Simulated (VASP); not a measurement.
# Si2Te4S (P-3m1) in VASP: a series of runs

Runs on Si2Te4S. Level: PBE. Tasks: single point.

All numbers are computed with VASP 6.6.1; they aren't measurements. Logs are shortened: lines on timing, memory, paths and dates and some standing lists are left out, and cuts for length are marked.

## 1. The cell of the first run

Symmetry: P-3m1, No. 164, trigonal system. The conventional cell has a = 3.819 Å, b = 3.819 Å, c = 14.558 Å, α = 90.00°, β = 90.00°, γ = 120.00°. Within 3.6 Å of Si (site symmetry 3m) lie 6 Te at 2.72 to 3.07 Å. Within 3.9 Å of Te (site symmetry 3m) lie 3 S at 2.87 Å and 3 Si at 3.07 Å and 7 Te at 3.73 to 3.82 Å. Within 3.9 Å of Te (site symmetry 3m) lie 3 Si at 2.72 Å and 7 Te at 3.73 to 3.82 Å. Within 4.0 Å of S (site symmetry -3m) lie 6 Te at 2.87 Å and 6 S at 3.82 Å and 2 Si at 3.96 Å.

The cell was generated, and may not be a known phase.

## 2. Single point, PBE

Input file INCAR:

```
  PREC = Accurate
  ENCUT = 500
  EDIFF = 1E-6
  ISMEAR = 0
  SIGMA = 0.2
  LREAL = False
  LASPH = True
  NELM = 120
  ALGO = Normal
  ISIF = 2
  LWAVE = False
  LCHARG = False
  GGA = PE
  NBANDS = 28
  GGA_COMPAT = False
```

Input file KPOINTS:

```
Automatic mesh
0
Gamma
  5 5 2
```

Input file POSCAR:

```
Si2Te4S
1.0
    3.8192809380     -0.0000000029      0.0000000000
   -1.9096404664      3.3075943180      0.0000000000
    0.0000000000      0.0000000000     14.5579087439
Si Te S
2 4 1
Direct
    0.0000000000      0.0000000000      0.2278539631
    0.0000000000      0.0000000000      0.7721460369
    0.3333333333      0.6666666667      0.3741369041
    0.6666666667      0.3333333333      0.6258630959
    0.6666666667      0.3333333333      0.8818988071
    0.3333333333      0.6666666667      0.1181011929
    0.0000000000      0.0000000000      0.5000000000
```

Potentials or basis: VASP PAW PBE potentials, release 64 (Si, Te, S).

Started as:

```console
$ cat potpaw_PBE.64/Si/POTCAR potpaw_PBE.64/Te/POTCAR potpaw_PBE.64/S/POTCAR > POTCAR
$ mpirun -np 1 vasp_std > vasp.out
```

OUTCAR:

```text
PREC = Accurate
   ENCUT = 500
   EDIFF = 1E-6
   ISMEAR = 0
   LREAL = False
   LASPH = True
   NELM = 120
   ISIF = 2
   GGA = PE

 ion  position               nearest neighbor table
   1  0.000  0.000  0.228-   6 2.72   6 2.72   6 2.72   3 3.07   3 3.07   3 3.07
   2  0.000  0.000  0.772-   5 2.72   5 2.72   5 2.72   4 3.07   4 3.07   4 3.07
   3  0.333  0.667  0.374-   7 2.87   7 2.87   7 2.87   1 3.07   1 3.07   1 3.07
   4  0.667  0.333  0.626-   7 2.87   7 2.87   7 2.87   2 3.07   2 3.07   2 3.07
   5  0.667  0.333  0.882-   2 2.72   2 2.72   2 2.72
   6  0.333  0.667  0.118-   1 2.72   1 2.72   1 2.72
   7  0.000  0.000  0.500-   3 2.87   4 2.87   4 2.87   3 2.87   4 2.87   3 2.87

  LATTYP: Found a hexagonal cell.
 ALAT       =     3.8192809380
 C/A-ratio  =     3.8116883728

  Lattice vectors:

 A1 = (   3.8192809380,  -0.0000000029,   0.0000000000)
 A2 = (  -1.9096404664,   3.3075943180,   0.0000000000)
 A3 = (   0.0000000000,   0.0000000000,  14.5579087439)

Analysis of symmetry for initial positions (statically):
=====================================================================
 Subroutine PRICEL returns:
 Original cell was already a primitive cell.

 Routine SETGRP: Setting up the symmetry group for a
 hexagonal supercell.

 Subroutine GETGRP returns: Found 12 space group operations
 (whereof 12 operations were pure point group operations)
 out of a pool of 24 trial point group operations.

The static configuration has the point symmetry D_3d.

Analysis of symmetry for dynamics (positions and initial velocities):
=====================================================================
 Subroutine PRICEL returns:
 Original cell was already a primitive cell.

 Routine SETGRP: Setting up the symmetry group for a
 hexagonal supercell.

 Subroutine GETGRP returns: Found 12 space group operations
 (whereof 12 operations were pure point group operations)
 out of a pool of 24 trial point group operations.

The dynamic configuration has the point symmetry D_3d.

 Subroutine INISYM returns: Found 12 space group operations
 (whereof 12 operations are pure point group operations),
 and found     1 'primitive' translations

----------------------------------------------------------------------------------------

                                     Primitive cell

  volume of cell :     183.9047

  direct lattice vectors                    reciprocal lattice vectors
     3.819280938 -0.000000003  0.000000000     0.261829391  0.151167269  0.000000000
    -1.909640466  3.307594318  0.000000000     0.000000000  0.302334538  0.000000000
     0.000000000  0.000000000 14.557908744     0.000000000  0.000000000  0.068691185

  length of vectors
     3.819280938  3.819280938 14.557908744     0.302334538  0.302334538  0.068691185

  position of ions in fractional coordinates (direct lattice)
     0.000000000  0.000000000  0.227853963
     0.000000000  0.000000000  0.772146037
     0.333333333  0.666666667  0.374136904
     0.666666667  0.333333333  0.625863096
     0.666666667  0.333333333  0.881898807
     0.333333333  0.666666667  0.118101193
     0.000000000  0.000000000  0.500000000

  ion indices of the primitive-cell ions
   primitive index   ion index
                 1           1
                 2           2
                 3           3
                 4           4
                 5           5
                 6           6
                 7           7

----------------------------------------------------------------------------------------

 KPOINTS: Automatic mesh

Automatic generation of k-mesh.
 Grid dimensions read from file:
 generate k-points for:    5    5    2

 Generating k-lattice:

  Cartesian coordinates                     Fractional coordinates (reciprocal lattice)
     0.052365878  0.030233454  0.000000000     0.200000000 -0.000000000  0.000000000
     0.000000000  0.060466908  0.000000000     0.000000000  0.200000000  0.000000000
     0.000000000  0.000000000  0.034345592     0.000000000  0.000000000  0.500000000

  Length of vectors
     0.060466908  0.060466908  0.034345592

  Shift w.r.t. Gamma in fractional coordinates (k-lattice)
     0.000000000  0.000000000  0.000000000

 Subroutine IBZKPT returns following result:
 ===========================================

 Found     10 irreducible k-points:

 Following reciprocal coordinates:
            Coordinates               Weight
  0.000000  0.000000  0.000000      1.000000
  0.200000  0.000000  0.000000      6.000000
  0.400000  0.000000  0.000000      6.000000
  0.200000  0.200000  0.000000      6.000000
  0.400000  0.200000  0.000000      6.000000
  0.000000  0.000000  0.500000      1.000000
  0.200000  0.000000  0.500000      6.000000
  0.400000  0.000000  0.500000      6.000000
  0.200000  0.200000  0.500000      6.000000
  0.400000  0.200000  0.500000      6.000000
   k-points           NKPTS =     10   k-points in BZ     NKDIM =     10   number of bands    NBANDS=     28
   number of dos      NEDOS =    301   number of ions     NIONS =      7
   total plane-waves  NPLWV =  84672
   dimension x,y,z NGX =    28 NGY =   28 NGZ =  108
   dimension x,y,z NGXF=    56 NGYF=   56 NGZF=  216
   ions per type =               2   4   1
   NGX,Y,Z   is equivalent  to a cutoff of  12.19, 12.19, 12.33 a.u.
   NGXF,Y,Z  is equivalent  to a cutoff of  24.38, 24.38, 24.67 a.u.
 SYSTEM =  unknown system
   PREC   = accura    normal or accurate (medium, high low for compatibility)
   ISTART =      0    job   : 0-new  1-cont  2-samecut
   ICHARG =      2    charge: 1-file 2-atom 10-const
   ISPIN  =      1    spin polarized calculation?
   LNONCOLLINEAR =      F non collinear calculations
   LSORBIT =      F    spin-orbit coupling
   LASPH  =      T    aspherical Exc in radial PAW
   ENCUT  =  500.0 eV  36.75 Ry    6.06 a.u.   6.96  6.96 26.54*2*pi/ulx,y,z
   NELM   =    120;   NELMIN=  2; NELMDL= -5     # of ELM steps
   EDIFF  = 0.1E-05   stopping-criterion for ELM
   LREAL  =      F    real-space projection
   EDIFFG = 0.1E-04   stopping-criterion for IOM
   NSW    =      0    number of steps for IOM
   IBRION =     -1    ionic relax: 0-MD 1-quasi-New 2-CG
   NFREE  =      0    steps in history (QN), initial steepest desc. (CG)
   ISIF   =      2    stress and relaxation
   ISYM   =      2    0-nonsym 1-usesym 2-fastsym
   POTIM  = 0.5000    time-step for ionic-motion
   TEBEG  =    0.0;   TEEND  =   0.0 temperature during run
   PSTRESS=    0.0 pullay stress
   NELECT =      38.0000    total number of electrons
   NUPDOWN=      -1.0000    fix difference up-down
   EMIN   =  10.00;   EMAX   =-10.00  energy-range for DOS
   EFERMI =   0.00;   METHOD = LEGACY
   ISMEAR =     0;   SIGMA  =   0.20  broadening in eV -4-tet -1-fermi 0-gaus
   EFERMI_NEDOS =   21; number of points for ismear=-14 and -15
   IALGO  =     38    algorithm
   IMIX   =      4    mixing-type and parameters
     AMIX     =   0.40;   BMIX     =  1.00
     AMIX_MAG =   1.60;   BMIX_MAG =  1.00
  volume/ion in A,a.u.               =      26.27       177.29
  Fermi-wavevector in a.u.,A,eV,Ry     =   0.967843  1.828959 12.744860  0.936721
  Thomas-Fermi vector in A             =   2.097763
   LORBIT       =      0    0 simple, 1 ext, 2 COOP (PROOUT), +10 PAW based schemes
   GGA     = PE    functional components
   LHFCALC =     F    Hartree Fock is set to
   AEXX    =    0.0000 exact exchange contribution
   IVDW    =     0    specifies the selected vdW correction
   LEPSILON=     F    determine dielectric tensor
   LRPA    =     F    only Hartree local field effects (RPA)
 non-spin polarized calculation
 Gauss-broadening in eV      SIGMA  =   0.20
  energy-cutoff  :      500.00
  volume of cell :      183.90
 maximum number of plane-waves:      4698
 NGX is ok and might be reduce to    28
   NGX = 13   NGY = 13   NGZ = 53

 number of electron      38.0000001 magnetization

 Free energy of the ion-electron system (eV)
  ---------------------------------------------------
  ext. energy  EPLUGINS =         0.00000000
  ---------------------------------------------------
  free energy    TOTEN  =       -25.56779248 eV

  energy without entropy =      -25.48378985  energy(sigma->0) =      -25.52579117

 E-fermi :   6.6938     XC(G=0):  -9.5725

 val. band max:        6.6701083499   @ k =   0.0000   0.0000   0.0000
 cond. band min:       6.6949061985   @ k =   0.4000   0.0000   0.0000
 fundamental gap:      0.0247978487
 Fermi energy:         6.6937746309

 k-point     1 :       0.0000    0.0000    0.0000
  band No.  band energies     occupation
      1      -8.1814      2.00000
      2      -6.5288      2.00000
      3      -6.5163      2.00000
      4      -5.4168      2.00000
      5      -3.8717      2.00000
      6      -0.1525      2.00000
[... 20 lines left out ...]
     27       9.5980      0.00000
     28      10.3947      0.00000

 k-point     2 :       0.2000    0.0000    0.0000
  band No.  band energies     occupation
      1      -7.8076      2.00000
      2      -6.1063      2.00000
      3      -6.0970      2.00000
      4      -5.0543      2.00000
      5      -3.8122      2.00000
      6      -0.2468      2.00000
[... 20 lines left out ...]
     27      10.3051      0.00000
     28      10.6288      0.00000

 k-point     3 :       0.4000    0.0000    0.0000
  band No.  band energies     occupation
      1      -6.9326      2.00000
      2      -5.1803      2.00000
      3      -5.0725      2.00000
      4      -4.4202      2.00000
      5      -3.9332      2.00000
      6      -1.1013      2.00000
[... 182 lines left out ...]
      3      -5.2229      2.00000
      4      -4.5442      2.00000
      5      -3.9043      2.00000
      6      -0.5620      2.00000
[... 20 lines left out ...]
     27      10.6167      0.00000
     28      10.6362      0.00000

 k-point    10 :       0.4000    0.2000    0.5000
  band No.  band energies     occupation
      1      -6.5483      2.00000
      2      -4.7817      2.00000
      3      -4.7060      2.00000
      4      -4.1998      2.00000
      5      -3.9742      2.00000
      6      -1.3135      2.00000
[... 20 lines left out ...]
     27      10.6790      0.00000
     28      10.9086      0.00000

------------------------ aborting loop because EDIFF is reached ----------------------------------------

  FORCE on cell =-STRESS in cart. coord.  units (eV):
  Direction    XX          YY          ZZ          XY          YZ          ZX
  --------------------------------------------------------------------------------------
  -------------------------------------------------------------------------------------
  Total        0.5530708      0.5530708      0.3701265      0.0000000      0.0000000     -0.0000000
  in kB        4.8183511      4.8183511      3.2245413      0.0000000      0.0000000     -0.0000000
  external PRESSURE =       4.2870812 kB  Pullay stress =       0.0000000 kB

 VOLUME and BASIS-vectors are now :
 -----------------------------------------------------------------------------
  energy-cutoff  :      500.00
  volume of cell :      183.90
      direct lattice vectors                 reciprocal lattice vectors
     3.819280938 -0.000000003  0.000000000     0.261829391  0.151167269  0.000000000
    -1.909640466  3.307594318  0.000000000     0.000000000  0.302334538  0.000000000
     0.000000000  0.000000000 14.557908744     0.000000000  0.000000000  0.068691185

 POSITION                                       TOTAL-FORCE (eV/Angst)
 -----------------------------------------------------------------------------------
      0.00000      0.00000      3.31708         0.000000      0.000000      0.025265
      0.00000      0.00000     11.24083        -0.000000     -0.000000     -0.025265
      0.00000      2.20506      5.44665         0.000000      0.000000      0.004652
      1.90964      1.10253      9.11126         0.000000      0.000000     -0.004652
      1.90964      1.10253     12.83860         0.000000      0.000000      0.036386
      0.00000      2.20506      1.71931        -0.000000     -0.000000     -0.036386
      0.00000      0.00000      7.27895        -0.000000      0.000000      0.000000
 -----------------------------------------------------------------------------------
    total drift:                                0.000000     -0.000000     -0.000000

  FREE ENERGIE OF THE ION-ELECTRON SYSTEM (eV)
  ---------------------------------------------------
  free  energy   TOTEN  =       -25.5677924845 eV

  energy  without entropy=      -25.4837898500  energy(sigma->0) =      -25.52579117
```

Run time: 90 s. Hardware: 1 thread of Intel Xeon (Emerald Rapids), shared host; peak memory 0.29 GiB.

What came out:

```yaml
Free_energy: -25.5678 eV
Pressure: 0.4 GPa
Largest_force: 0.036 eV/Å
Band_gap_on_the_k_mesh: zero (bands 19 and 20 overlap by 1.24 eV)
```

Forces in eV/Å, atoms in the order of the input:
```
Si   0.000  0.000  0.025
Si   0.000  0.000 -0.025
Te   0.000  0.000  0.005
Te   0.000  0.000 -0.005
Te   0.000  0.000  0.036
Te   0.000  0.000 -0.036
S    0.000  0.000  0.000
```

Stress tensor (GPa, compression positive):
```
0.48 0.00 0.00
0.00 0.48 0.00
0.00 0.00 0.32
```

Caveat: the k points lie up to 0.38 Å⁻¹ apart, too coarse for converged energies and pressures of a metal; spin-orbit coupling is left out, which moves the levels of the heavy elements; this functional lacks dispersion, which binds layers or chains, so the pressure and a relaxed spacing across them are unreliable.

## 3. Single point, PBE

This run uses another cell than the first one, of 29.50 Å³/atom.

Input file INCAR:

```
SYSTEM = Si2Te4S
PREC = Accurate
ENCUT = 500
EDIFF = 1E-6
ISMEAR = 0
SIGMA = 0.2
LREAL = .False.
LASPH = .True.
NELM = 120
ALGO = Normal
ISIF = 2
LWAVE = .False.
LCHARG = .True.
GGA = PE
LELF = .True.
LVHAR = .True.
NBANDS = 28
GGA_COMPAT = .False.
```

Input file KPOINTS:

```
regular mesh
0
Gamma
  5 5 2
  0 0 0
```

Input file POSCAR:

```
Si2Te4S
1.0
    3.9283055536      0.0000000000      0.0000000000
   -1.9641527768      3.4020124032      0.0000000000
    0.0000000000      0.0000000000     15.4502060556
Si Te S
2 4 1
Direct
    0.6666666667      0.3333333333      0.7111268077
    0.3333333333      0.6666666667      0.2888731923
    0.6666666667      0.3333333333      0.8757056250
    0.3333333333      0.6666666667      0.1242943750
    0.6666666667      0.3333333333      0.3827288810
    0.3333333333      0.6666666667      0.6172711190
    0.0000000000      0.0000000000      0.0000000000
```

Potentials or basis: VASP PAW PBE potentials, release 64 (Si, Te, S).

Started as:

```console
$ cat potpaw_PBE.64/Si/POTCAR potpaw_PBE.64/Te/POTCAR potpaw_PBE.64/S/POTCAR > POTCAR
$ mpirun -np 1 vasp_std > vasp.out
```

Wall time 85 s (1 thread of Intel Xeon 8481C, shared host); peak memory 0.33 GiB.

Results (log left out):

| Property | Result |
| --- | --- |
| Free energy | -25.3022 eV |
| Pressure | 0.1 GPa |
| Largest force | 0.089 eV/Å |
| Band gap on the k mesh | zero (bands 19 and 20 overlap by 0.58 eV) |

Forces in eV/Å, atoms in the order of the input:
```
Si   0.000  0.000 -0.048
Si   0.000  0.000  0.048
Te   0.000  0.000  0.089
Te   0.000  0.000 -0.089
Te   0.000  0.000  0.024
Te   0.000  0.000 -0.024
S    0.000  0.000  0.000
```

Stress tensor (GPa, compression positive):
```
-0.06  0.00  0.00
 0.00 -0.06  0.00
 0.00  0.00  0.50
```

Levels at points of the mesh, in eV from the Fermi level:
```
           k point  band 15  band 16  band 17  band 18  band 19  band 20  band 21  band 22  band 23  band 24
(0.00, 0.00, 0.00)    -1.70    -0.19    -0.01    -0.01     0.02     0.72     0.72     0.75     2.05     2.05
(0.00, 0.00, 0.50)    -1.74    -0.84     0.00     0.00     0.52     0.68     0.71     0.71     2.03     2.03
```

Caveat: the k points lie up to 0.37 Å⁻¹ apart, too coarse for converged energies and pressures of a metal; spin-orbit coupling is left out, which moves the levels of the heavy elements; this functional lacks dispersion, which binds layers or chains, so the pressure and a relaxed spacing across them are unreliable.

The gap in the log of VASP goes by the Fermi energy; the results here count the filled bands.